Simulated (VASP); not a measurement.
Here is a VASP 6.6.1 calculation.

Contents of INCAR:

```
SYSTEM = LaAs
  PREC = Accurate
  ENCUT = 400
  EDIFF = 1E-6
  ISMEAR = 0
  SIGMA = 0.02
  LREAL = .False.
  LASPH = .True.
  NELM = 200
  ALGO = Normal
  ISIF = 2
  LWAVE = .False.
  LCHARG = .True.
  LDIPOL = .True.
  IDIPOL = 3
  DIPOL = 0.5 0.5 0.500
  GGA = PE
  IVDW = 12
  LELF = .True.
  LVHAR = .True.
  LVACPOTAV = .True.
  NBANDS = 15
  GGA_COMPAT = .False.
  LMAXMIX = 6
  NELMDL = -8
```

Contents of KPOINTS:

```
regular mesh
0
Gamma
  6 6 1
  0 0 0
```

The input POSCAR:

```
LaAs
1.0
    5.2836402905      0.0000000000      0.0000000000
   -2.6418201452      4.5757667160      0.0000000000
    0.0000000000      0.0000000000     28.0000000000
La As
1 1
Direct
    0.3333333333      0.6666666667      0.5000298332
    0.6666666667      0.3333333333      0.4999701668
```

Potentials or basis: VASP PAW PBE potentials, release 64 (La, As).

The run is started by

```sh
$ cat potpaw_PBE.64/La/POTCAR potpaw_PBE.64/As/POTCAR > POTCAR
$ mpirun -np 1 vasp_std > vasp.out
```

(1) Predict the dispersion energy per atom.

(2) Estimate the band gap on the k mesh.

Results:

(1) -0.105 eV.

(2) 1.38 eV (least direct gap 1.41 eV).

Caveat: the cell differs from its parent crystal (biaxial strain +0.070, then relaxed in part); spin-orbit coupling is left out, which moves the levels of the heavy elements.

Time and hardware: the PBE+D3(BJ) single point behind this (2 atoms in its input) took 2.7 min of wall time on one MPI rank of Intel Xeon 8481C. The host was shared, so the time is rough.
